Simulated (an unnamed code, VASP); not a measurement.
## One calculation of Sc2Br, two programs

INCAR

```
SYSTEM = Sc2Br
PREC     = Accurate       ! precision mode
ENCUT    = 600            ! plane-wave cutoff, eV
EDIFF    = 1E-7           ! SCF threshold, eV
ISMEAR   = 0              ! smearing method
SIGMA    = 0.1            ! smearing width, eV
LREAL    = .FALSE.        ! projectors in reciprocal space
LASPH    = .TRUE.         ! aspherical terms in the spheres
NELM     = 60             ! most SCF steps
ALGO     = Normal         ! electronic algorithm
ISIF     = 3              ! what is computed and relaxed
LWAVE    = .FALSE.        ! write WAVECAR
LCHARG   = .FALSE.        ! write CHGCAR
GGA      = PE             ! functional
IBRION   = 2              ! ionic algorithm
NSW      = 90             ! ionic steps
EDIFFG   = -0.04          ! ionic threshold
```

The input KPOINTS:

```
Automatic mesh
0
G
  4 4 4
  0 0 0
```

POSCAR

```
Sc2Br
1.0
   -3.4800025385      3.4800025385      3.0291169178
    3.4800025385     -3.4800025385      3.0291169178
    3.4800025385      3.4800025385     -3.0291169178
Sc Br
4 2
Direct
    0.4137186480      0.1567385558      0.2569800922
    0.8997584636      0.1567385558      0.7430199078
    0.8432614442      0.5862813520      0.7430199078
    0.8432614442      0.1002415364      0.2569800922
    0.6666666667      0.6666666667      0.0000000000
    0.3333333333      0.3333333333      0.0000000000
```

Input for the unnamed code:

```yaml
crystal:
  lattice:
    - [-3.4800025385, 3.4800025385, 3.0291169178]
    - [3.4800025385, -3.4800025385, 3.0291169178]
    - [3.4800025385, 3.4800025385, -3.0291169178]
  atoms:
    - { symbol: Sc, position: [0.413718648, 0.1567385558, 0.2569800922] }
    - { symbol: Sc, position: [0.8997584636, 0.1567385558, 0.7430199078] }
    - { symbol: Sc, position: [0.8432614442, 0.586281352, 0.7430199078] }
    - { symbol: Sc, position: [0.8432614442, 0.1002415364, 0.2569800922] }
    - { symbol: Br, position: [0.6666666667, 0.6666666667, 0.0] }
    - { symbol: Br, position: [0.3333333333, 0.3333333333, 0.0] }
basis:
  ecutwfc: 420
kpoints:
  mp_grid: { grid: [4, 4, 4] }
hamiltonian:
  xc: pbe
scf:
  occupations: { method: gaussian, width: 0.1 }
  lower_state_search: "off"
output:
  forces: true
  stress: true
  eigenvalues: true
relax:
  adjacent_minimum: "off"
  f_tol: 0.04
  max_steps: 70
  cell: { stress_tol: 0.4 }
```

Alike in both runs: task relaxation of cell and atoms; functional PBE; k mesh 4 × 4 × 4; occupations gaussian, width 0.1 eV; no spin polarisation.

```csv
,VASP,unnamed code
version,VASP 6.6.1,unnamed code
potentials or method,"VASP PAW PBE potentials, release 64 (Sc_sv, Br), cutoff 600 eV","scalar-relativistic, plane waves, PAW"
valence electrons in the cell,58,58
```

VASP gave:

* gap on the k mesh at the Fermi level, each at its own relaxed structure (eV): none
* relaxed volume (Å³/atom): 29.64
* relaxed length of the cell vector where the two differ most in proportion (Å): 6.211

Q: What did the unnamed code give for the same quantities?

A: gap on the k mesh at the Fermi level, each at its own relaxed structure (eV): none; relaxed volume (Å³/atom): 29.56; relaxed length of the cell vector where the two differ most in proportion (Å): 6.203.

A gap of «none» marks a metal or a gap that the smearing closes.

Noted on VASP's run: the volume moved by over 15 %.

Cost of the runs:

|  | unnamed code | VASP |
| --- | --- | --- |
| wall time | 59 s | not given |
| run on | 1 thread | 1 core |
| processor | Intel Xeon Platinum 8488C (Sapphire Rapids) | Intel Xeon Platinum 8559C (Emerald Rapids) |
| launch command | `dft run input.yaml --threads 1 --pin off --max-ram 2560MiB --backend cpu --events-out ev --progress --plain --runs-dir out` | `mpirun -np 1 vasp_std > vasp.out` |

Each time is that of a single run on a shared host, so it is rough. The unnamed code's time covers its whole relaxation, of 9 steps. The unnamed code was a development build.
